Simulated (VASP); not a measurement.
# Cs (Pbcm) in VASP: single point with r2SCAN

Aim: the single point of Cs with r2SCAN.

Everything below comes from runs of VASP 6.6.1. Logs are shortened: lines on timing, memory, paths and dates and some standing lists are left out, and cuts for length are marked.

### 1 The cell of the first run

Symmetry: Pbcm, No. 57, orthorhombic system. The conventional cell has a = 5.519 Å, b = 10.052 Å, c = 8.988 Å, α = 90.00°, β = 90.00°, γ = 90.00°.

### 2 Single point, r2SCAN

The input, POSCAR:

```
Cs
1.0
    5.5192572500      0.0000000000      0.0000000000
    0.0000000000     10.0516815000      0.0000000000
    0.0000000000      0.0000000000      8.9880748700
Cs
4
Direct
    0.7393010300      0.3947436000      0.7500000000
    0.2606989700      0.6052564000      0.2500000000
    0.7393010300      0.1052564000      0.2500000000
    0.2606989700      0.8947436000      0.7500000000
```

The input, INCAR.step1:

```
SYSTEM = Cs
  PREC = Accurate
  ENCUT = 520
  ISMEAR = 0
  SIGMA = 0.1
  LREAL = .FALSE.
  LASPH = .TRUE.
  NELM = 100
  NBANDS = 26
  GGA = PE
  ALGO = Normal
  EDIFF = 1E-4
  LWAVE = .TRUE.
  LCHARG = .FALSE.
```

The input, INCAR.step2:

```
SYSTEM = Cs
  PREC = Accurate
  ENCUT = 520
  EDIFF = 1E-6
  ISMEAR = 0
  SIGMA = 0.1
  LREAL = .FALSE.
  LASPH = .TRUE.
  NELM = 100
  ALGO = Normal
  ISIF = 2
  LWAVE = .FALSE.
  LCHARG = .FALSE.
  METAGGA = R2SCAN
  LMIXTAU = .TRUE.
  NBANDS = 26
  ISTART = 1
```

The input, KPOINTS:

```
Automatic mesh
0
G
  4 2 2
  0 0 0
```

Potentials or basis: VASP PAW PBE potentials, release 64 (Cs_sv).

Run with:

```
cat potpaw_PBE.64/Cs_sv/POTCAR > POTCAR
cp INCAR.step1 INCAR
mpirun -np 1 vasp_std > vasp.out
cp INCAR.step2 INCAR
mpirun -np 1 vasp_std > vasp.out
```

OUTCAR:

```text
SYSTEM = Cs
   PREC = Accurate
   ENCUT = 520
   EDIFF = 1E-6
   ISMEAR = 0
   LREAL = .FALSE.
   LASPH = .TRUE.
   NELM = 100
   ISIF = 2
   METAGGA = R2SCAN
   ISTART = 1

 ion  position               nearest neighbor table
   1  0.739  0.395  0.750-
   2  0.261  0.605  0.250-
   3  0.739  0.105  0.250-
   4  0.261  0.895  0.750-

  LATTYP: Found a simple orthorhombic cell.
 ALAT       =     5.5192572500
 B/A-ratio  =     1.6284935568
 C/A-ratio  =     1.8212018474

  Lattice vectors:

 A1 = (  -5.5192572500,   0.0000000000,   0.0000000000)
 A2 = (   0.0000000000,   0.0000000000,   8.9880748700)
 A3 = (   0.0000000000,  10.0516815000,   0.0000000000)

Analysis of symmetry for initial positions (statically):
=====================================================================
 Subroutine PRICEL returns:
 Original cell was already a primitive cell.

 Routine SETGRP: Setting up the symmetry group for a
 simple orthorhombic supercell.

 Subroutine GETGRP returns: Found  8 space group operations
 (whereof  2 operations were pure point group operations)
 out of a pool of  8 trial point group operations.

The static configuration has the point symmetry S_2 .
 The point group associated with its full space group is D_2h.

Analysis of symmetry for dynamics (positions and initial velocities):
=====================================================================
 Subroutine PRICEL returns:
 Original cell was already a primitive cell.

 Routine SETGRP: Setting up the symmetry group for a
 simple orthorhombic supercell.

 Subroutine GETGRP returns: Found  8 space group operations
 (whereof  2 operations were pure point group operations)
 out of a pool of  8 trial point group operations.

The dynamic configuration has the point symmetry S_2 .
 The point group associated with its full space group is D_2h.

 Subroutine INISYM returns: Found  8 space group operations
 (whereof  2 operations are pure point group operations),
 and found     1 'primitive' translations

----------------------------------------------------------------------------------------

                                     Primitive cell

  volume of cell :     498.6388

  direct lattice vectors                    reciprocal lattice vectors
     5.519257250  0.000000000  0.000000000     0.181183800  0.000000000  0.000000000
     0.000000000 10.051681500  0.000000000     0.000000000  0.099485842  0.000000000
     0.000000000  0.000000000  8.988074870     0.000000000  0.000000000  0.111258530

  length of vectors
     5.519257250 10.051681500  8.988074870     0.181183800  0.099485842  0.111258530

  position of ions in fractional coordinates (direct lattice)
     0.739301030  0.394743600  0.750000000
     0.260698970  0.605256400  0.250000000
     0.739301030  0.105256400  0.250000000
     0.260698970  0.894743600  0.750000000

  ion indices of the primitive-cell ions
   primitive index   ion index
                 1           1
                 2           2
                 3           3
                 4           4

----------------------------------------------------------------------------------------

 KPOINTS: Automatic mesh

Automatic generation of k-mesh.
 Grid dimensions read from file:
 generate k-points for:    4    2    2

 Generating k-lattice:

  Cartesian coordinates                     Fractional coordinates (reciprocal lattice)
     0.045295950  0.000000000  0.000000000     0.250000000  0.000000000  0.000000000
     0.000000000  0.049742921  0.000000000     0.000000000  0.500000000  0.000000000
     0.000000000  0.000000000  0.055629265     0.000000000  0.000000000  0.500000000

  Length of vectors
     0.045295950  0.049742921  0.055629265

  Shift w.r.t. Gamma in fractional coordinates (k-lattice)
     0.000000000  0.000000000  0.000000000

 Subroutine IBZKPT returns following result:
 ===========================================

 Found     12 irreducible k-points:

 Following reciprocal coordinates:
            Coordinates               Weight
  0.000000  0.000000  0.000000      1.000000
  0.250000  0.000000  0.000000      2.000000
  0.500000  0.000000  0.000000      1.000000
  0.000000  0.500000  0.000000      1.000000
  0.250000  0.500000  0.000000      2.000000
  0.500000  0.500000  0.000000      1.000000
  0.000000  0.000000  0.500000      1.000000
  0.250000  0.000000  0.500000      2.000000
  0.500000  0.000000  0.500000      1.000000
  0.000000  0.500000  0.500000      1.000000
  0.250000  0.500000  0.500000      2.000000
  0.500000  0.500000  0.500000      1.000000
   k-points           NKPTS =     12   k-points in BZ     NKDIM =     12   number of bands    NBANDS=     26
   number of dos      NEDOS =    301   number of ions     NIONS =      4
   total plane-waves  NPLWV = 235200
   dimension x,y,z NGX =    42 NGY =   80 NGZ =   70
   dimension x,y,z NGXF=    84 NGYF=  160 NGZF=  140
   ions per type =               4
   NGX,Y,Z   is equivalent  to a cutoff of  12.65, 13.23, 12.95 a.u.
   NGXF,Y,Z  is equivalent  to a cutoff of  25.30, 26.46, 25.89 a.u.
 SYSTEM =  Cs
   PREC   = accura    normal or accurate (medium, high low for compatibility)
   ISTART =      1    job   : 0-new  1-cont  2-samecut
   ICHARG =      0    charge: 1-file 2-atom 10-const
   ISPIN  =      1    spin polarized calculation?
   LNONCOLLINEAR =      F non collinear calculations
   LSORBIT =      F    spin-orbit coupling
   LASPH  =      T    aspherical Exc in radial PAW
   ENCUT  =  520.0 eV  38.22 Ry    6.18 a.u.  10.26 18.69 16.71*2*pi/ulx,y,z
   NELM   =    100;   NELMIN=  2; NELMDL=  0     # of ELM steps
   EDIFF  = 0.1E-05   stopping-criterion for ELM
   LREAL  =      F    real-space projection
   EDIFFG = 0.1E-04   stopping-criterion for IOM
   NSW    =      0    number of steps for IOM
   IBRION =     -1    ionic relax: 0-MD 1-quasi-New 2-CG
   NFREE  =      0    steps in history (QN), initial steepest desc. (CG)
   ISIF   =      2    stress and relaxation
   ISYM   =      2    0-nonsym 1-usesym 2-fastsym
   POTIM  = 0.5000    time-step for ionic-motion
   TEBEG  =    0.0;   TEEND  =   0.0 temperature during run
   PSTRESS=    0.0 pullay stress
   NELECT =      36.0000    total number of electrons
   NUPDOWN=      -1.0000    fix difference up-down
   EMIN   =  10.00;   EMAX   =-10.00  energy-range for DOS
   EFERMI =   0.00;   METHOD = LEGACY
   ISMEAR =     0;   SIGMA  =   0.10  broadening in eV -4-tet -1-fermi 0-gaus
   EFERMI_NEDOS =   21; number of points for ismear=-14 and -15
   IALGO  =     38    algorithm
   IMIX   =      4    mixing-type and parameters
     AMIX     =   0.40;   BMIX     =  1.00
     AMIX_MAG =   1.60;   BMIX_MAG =  1.00
  volume/ion in A,a.u.               =     124.66       841.25
  Fermi-wavevector in a.u.,A,eV,Ry     =   0.681680  1.288188  6.322452  0.464687
  Thomas-Fermi vector in A             =   1.760533
   LORBIT       =      0    0 simple, 1 ext, 2 COOP (PROOUT), +10 PAW based schemes
   METAGGA = R2SCAN    functional components
   LHFCALC =     F    Hartree Fock is set to
   AEXX    =    0.0000 exact exchange contribution
   IVDW    =     0    specifies the selected vdW correction
   LEPSILON=     F    determine dielectric tensor
   LRPA    =     F    only Hartree local field effects (RPA)
 non-spin polarized calculation
 Gauss-broadening in eV      SIGMA  =   0.10
  energy-cutoff  :      520.00
  volume of cell :      498.64
 maximum number of plane-waves:     13446
 NGX is ok and might be reduce to    42

 number of electron      35.9999999 magnetization

 Free energy of the ion-electron system (eV)
  ---------------------------------------------------
  ext. energy  EPLUGINS =         0.00000000
  ---------------------------------------------------
  free energy    TOTEN  =      -100.12770296 eV

  energy without entropy =     -100.11155662  energy(sigma->0) =     -100.11962979

 E-fermi :   0.4198     XC(G=0):  -5.4332

 val. band max:        0.3714575998   @ k =   0.5000   0.5000   0.0000
 cond. band min:       0.4716192116   @ k =   0.0000   0.0000   0.0000
 fundamental gap:      0.1001616118
 Fermi energy:         0.4197829122

 k-point     1 :       0.0000    0.0000    0.0000
  band No.  band energies     occupation
      1     -24.4897      2.00000
      2     -24.4849      2.00000
      3     -24.4846      2.00000
      4     -24.4843      2.00000
      5     -10.9789      2.00000
      6     -10.9532      2.00000
[... 18 lines left out ...]
     25       2.3424      0.00000
     26       2.7289      0.00000

 k-point     2 :       0.2500    0.0000    0.0000
  band No.  band energies     occupation
      1     -24.4881      2.00000
      2     -24.4846      2.00000
      3     -24.4836      2.00000
      4     -24.4834      2.00000
      5     -10.9654      2.00000
      6     -10.9436      2.00000
[... 18 lines left out ...]
     25       2.1332      0.00000
     26       2.4631      0.00000

 k-point     3 :       0.5000    0.0000    0.0000
  band No.  band energies     occupation
      1     -24.4858      2.00000
      2     -24.4851      2.00000
      3     -24.4826      2.00000
      4     -24.4826      2.00000
      5     -10.9526      2.00000
      6     -10.9521      2.00000
[... 18 lines left out ...]
     25       2.1990      0.00000
     26       2.2591      0.00000

 k-point     4 :       0.0000    0.5000    0.0000
  band No.  band energies     occupation
      1     -24.4878      2.00000
      2     -24.4878      2.00000
      3     -24.4839      2.00000
      4     -24.4839      2.00000
      5     -10.9574      2.00000
      6     -10.9574      2.00000
[... 18 lines left out ...]
     25       2.5080      0.00000
     26       2.5081      0.00000

 k-point     5 :       0.2500    0.5000    0.0000
  band No.  band energies     occupation
      1     -24.4866      2.00000
      2     -24.4866      2.00000
      3     -24.4832      2.00000
      4     -24.4832      2.00000
      5     -10.9481      2.00000
      6     -10.9481      2.00000
[... 18 lines left out ...]
     25       2.3842      0.00000
     26       2.3842      0.00000

 k-point     6 :       0.5000    0.5000    0.0000
  band No.  band energies     occupation
      1     -24.4854      2.00000
      2     -24.4854      2.00000
      3     -24.4826      2.00000
      4     -24.4826      2.00000
      5     -10.9638      2.00000
      6     -10.9638      2.00000
[... 18 lines left out ...]
     25       2.2524      0.00000
     26       2.2524      0.00000

 k-point     7 :       0.0000    0.0000    0.5000
  band No.  band energies     occupation
      1     -24.4870      2.00000
      2     -24.4870      2.00000
      3     -24.4847      2.00000
      4     -24.4847      2.00000
      5     -10.9705      2.00000
      6     -10.9705      2.00000
[... 18 lines left out ...]
     25       2.1780      0.00000
     26       2.1780      0.00000

 k-point     8 :       0.2500    0.0000    0.5000
  band No.  band energies     occupation
      1     -24.4857      2.00000
      2     -24.4857      2.00000
      3     -24.4841      2.00000
      4     -24.4841      2.00000
      5     -10.9581      2.00000
      6     -10.9581      2.00000
[... 18 lines left out ...]
     25       2.0617      0.00000
     26       2.0617      0.00000

 k-point     9 :       0.5000    0.0000    0.5000
  band No.  band energies     occupation
      1     -24.4842      2.00000
      2     -24.4842      2.00000
      3     -24.4838      2.00000
      4     -24.4838      2.00000
      5     -10.9568      2.00000
      6     -10.9568      2.00000
[... 18 lines left out ...]
     25       1.9058      0.00000
     26       1.9058      0.00000

 k-point    10 :       0.0000    0.5000    0.5000
  band No.  band energies     occupation
      1     -24.4859      2.00000
      2     -24.4859      2.00000
      3     -24.4859      2.00000
      4     -24.4859      2.00000
      5     -10.9422      2.00000
      6     -10.9422      2.00000
[... 18 lines left out ...]
     25       2.3386      0.00000
     26       2.3386      0.00000

 k-point    11 :       0.2500    0.5000    0.5000
  band No.  band energies     occupation
      1     -24.4849      2.00000
      2     -24.4849      2.00000
      3     -24.4849      2.00000
      4     -24.4849      2.00000
      5     -10.9480      2.00000
      6     -10.9480      2.00000
[... 18 lines left out ...]
     25       2.2075      0.00000
     26       2.2075      0.00000

 k-point    12 :       0.5000    0.5000    0.5000
  band No.  band energies     occupation
      1     -24.4840      2.00000
      2     -24.4840      2.00000
      3     -24.4840      2.00000
      4     -24.4840      2.00000
      5     -10.9671      2.00000
      6     -10.9671      2.00000
[... 18 lines left out ...]
     25       2.2419      0.00000
     26       2.2419      0.00000

------------------------ aborting loop because EDIFF is reached ----------------------------------------

  FORCE on cell =-STRESS in cart. coord.  units (eV):
  Direction    XX          YY          ZZ          XY          YZ          ZX
  --------------------------------------------------------------------------------------
  -------------------------------------------------------------------------------------
  Total       -0.0014731     -0.1893064      0.0558673      0.0000000      0.0000000      0.0000000
  in kB       -0.0047332     -0.6082607      0.1795074      0.0000000      0.0000000      0.0000000
  external PRESSURE =      -0.1444955 kB  Pullay stress =       0.0000000 kB

 VOLUME and BASIS-vectors are now :
 -----------------------------------------------------------------------------
  energy-cutoff  :      520.00
  volume of cell :      498.64
      direct lattice vectors                 reciprocal lattice vectors
     5.519257250  0.000000000  0.000000000     0.181183800  0.000000000  0.000000000
     0.000000000 10.051681500  0.000000000     0.000000000  0.099485842  0.000000000
     0.000000000  0.000000000  8.988074870     0.000000000  0.000000000  0.111258530

 POSITION                                       TOTAL-FORCE (eV/Angst)
 -----------------------------------------------------------------------------------
      4.08039      3.96784      6.74106         0.013707      0.011329      0.000000
      1.43886      6.08384      2.24702        -0.013707     -0.011329     -0.000000
      4.08039      1.05800      2.24702         0.013707     -0.011329      0.000000
      1.43886      8.99368      6.74106        -0.013707      0.011329     -0.000000
 -----------------------------------------------------------------------------------
    total drift:                                0.000000      0.000000      0.000000

  FREE ENERGIE OF THE ION-ELECTRON SYSTEM (eV)
  ---------------------------------------------------
  free  energy   TOTEN  =      -100.1277029649 eV

  energy  without entropy=     -100.1115566228  energy(sigma->0) =     -100.11962979
```

It took 16 min on 1 thread of Intel Xeon Platinum 8259CL at 2.50GHz (Skylake/Cascade Lake), shared host; peak memory 0.6 GiB.

What came out:

```yaml
Free_energy: -100.1277 eV
Pressure: 0.0 GPa
Largest_force: 0.018 eV/Å
Band_gap_on_the_k_mesh: zero (bands 18 and 19 overlap by 0.93 eV)
```

Forces in eV/Å, atoms in the order of the input:
```
Cs   0.014  0.011  0.000
Cs  -0.014 -0.011  0.000
Cs   0.014 -0.011  0.000
Cs  -0.014  0.011  0.000
```

Levels at points of the mesh, in eV from the Fermi level:
| k point | band 14 | band 15 | band 16 | band 17 | band 18 | band 19 | band 20 | band 21 | band 22 | band 23 |
| --- | --- | --- | --- | --- | --- | --- | --- | --- | --- | --- |
| (0.00, 0.00, 0.00) | -11.29 | -11.29 | -11.28 | -1.78 | -0.08 | 0.05 | 0.06 | 0.61 | 0.93 | 1.08 |
| (0.50, 0.00, 0.00) | -11.31 | -11.30 | -11.30 | -0.26 | -0.24 | 0.76 | 0.80 | 0.82 | 0.83 | 0.86 |
| (0.00, 0.50, 0.00) | -11.29 | -11.29 | -11.29 | -1.27 | -1.27 | 0.56 | 0.56 | 0.68 | 0.68 | 1.34 |
| (0.50, 0.50, 0.00) | -11.30 | -11.30 | -11.30 | -0.05 | -0.05 | 0.23 | 0.23 | 0.73 | 0.73 | 0.94 |
| (0.00, 0.00, 0.50) | -11.30 | -11.29 | -11.29 | -1.15 | -1.15 | 0.11 | 0.11 | 0.70 | 0.70 | 1.73 |
| (0.50, 0.00, 0.50) | -11.30 | -11.30 | -11.30 | 0.15 | 0.15 | 0.17 | 0.17 | 1.00 | 1.00 | 1.09 |
| (0.00, 0.50, 0.50) | -11.30 | -11.30 | -11.30 | -0.69 | -0.69 | -0.69 | -0.69 | 1.45 | 1.45 | 1.45 |
| (0.50, 0.50, 0.50) | -11.31 | -11.31 | -11.31 | 0.21 | 0.21 | 0.21 | 0.21 | 0.74 | 0.74 | 0.74 |

Caveat: the PAW data sets were made with another functional, which shifts forces and pressure a little; spin-orbit coupling is left out, which moves the levels of the heavy elements.

The gap in the log of VASP goes by the Fermi energy; the results here count the filled bands.